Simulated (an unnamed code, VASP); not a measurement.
## One calculation of RbBr, two programs

The input INCAR:

```
SYSTEM = RbBr
  PREC = Accurate
  ENCUT = 520
  EDIFF = 1E-8
  ISMEAR = -1
  SIGMA = 0.03
  LREAL = .False.
  LASPH = .True.
  NELM = 60
  ALGO = Normal
  ISIF = 2
  LWAVE = .False.
  LCHARG = .False.
  GGA = PS
  LEFG = .True.
  NBANDS = 15
```

KPOINTS

```
Automatic mesh
0
Gamma
  7 7 7
  0 0 0
```

Contents of POSCAR:

```
RbBr
1.0
    0.0000000000      3.4617750000      3.4275000000
    3.4617750000      0.0000000000      3.4275000000
    3.4617750000      3.4617750000      0.0000000000
Rb Br
1 1
Direct
    0.0000000000      0.0000000000      0.0000000000
    0.5000000000      0.5000000000      0.5000000000
```

Input for the unnamed code:

```yaml
crystal:
  lattice:
    - [0.0, 3.461775, 3.4275]
    - [3.461775, 0.0, 3.4275]
    - [3.461775, 3.461775, 0.0]
  atoms:
    - { symbol: Rb, position: [0.0, 0.0, 0.0] }
    - { symbol: Br, position: [0.5, 0.5, 0.5] }
kpoints:
  mp_grid: { grid: [7, 7, 7] }
scf:
  occupations: { method: fermi_dirac, width: 0.03 }
hamiltonian:
  xc: pbesol
  pseudopotentials: { kind: all_electron, datasets: crystal }
output:
  forces: true
  stress: true
  eigenvalues: true
  efg: { contact_densities: true }
```

Change from the starting cell: equal xx and yy strain of +1 %, crystal datasets.

Alike in both runs: task electric field gradients; functional PBEsol; k mesh 7 × 7 × 7; occupations fermi-dirac, width 0.03 eV; no spin polarisation.

|  | VASP | unnamed code |
| --- | --- | --- |
| version | VASP 6.6.1 | unnamed code |
| potentials or method | VASP PAW PBE potentials, release 64 (Rb_sv, Br), cutoff 520 eV | all-electron PAW with datasets made for the crystal, scalar-relativistic |

```tsv
	VASP	unnamed code	unnamed code less VASP
gap on the k mesh at the Fermi level (eV)	4.16	4.16	+0.003
pressure (GPa)	-0.3	-0.3	-0.03
traceless stress, the component that is largest in VASP (GPa)	0.17	0.17	-0.003
size of Vzz on the site where it differs most (V/Å²)	3.0	3.5	+0.49
```

VASP's potentials were made for PBE, not for PBEsol. The unnamed code ran all-electron here, and VASP with PAW potentials.

Cost of the runs:

- unnamed code: 3.8 s of wall time on 1 thread of an Arm Neoverse V2, started by `dft run input.yaml --threads 1 --pin off --max-ram 3072MiB --backend cpu --events-out ev --progress --plain --runs-dir out`.

Each time is that of a single run on a shared host, so it is rough. A time includes anything else that the run computed. The unnamed code was a development build. These times show the scale of the cost.
